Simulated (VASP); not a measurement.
A run of VASP 6.6.1:

Contents of INCAR:

```
PREC     = Accurate       # precision mode
ENCUT    = 520            # plane-wave cutoff, eV
EDIFF    = 1E-6           # SCF threshold, eV
ISMEAR   = 0              # smearing method
SIGMA    = 0.1            # smearing width, eV
LREAL    = F              # projectors in reciprocal space
LASPH    = T              # aspherical terms in the spheres
NELM     = 100            # most SCF steps
ALGO     = Normal         # electronic algorithm
ISIF     = 2              # what is computed and relaxed
LWAVE    = F              # write WAVECAR
LCHARG   = F              # write CHGCAR
GGA      = PE             # functional
NBANDS   = 16             # bands
```

The input KPOINTS:

```
Automatic mesh
0
Gamma
  18 18 10
```

File POSCAR:

```
Ir
1.0
    2.7480478480      0.0000000000      0.0000000000
   -1.3740239240      2.3798792472      0.0000000000
    0.0000000000      0.0000000000      4.4534459500
Ir
2
Direct
    0.3333333333      0.6666666667      0.2500000000
    0.6666666667      0.3333333333      0.7500000000
```

Potentials or basis: VASP PAW PBE potentials, release 64 (Ir).

The run is started by

```console
$ cat potpaw_PBE.64/Ir/POTCAR > POTCAR
$ mpirun -np 1 vasp_std > vasp.out
```

Hardware: 1 thread of AMD EPYC 7R43 64-Core Processor (Zen 3), with other jobs on the host.

Q: How long does it take, and how much memory?

A: Wall time 2.5 min on 1 thread of AMD EPYC 7R43 64-Core Processor (Zen 3), on a shared host, peak memory 0.17 GiB. Counts: scf iterations 12, k points 222.
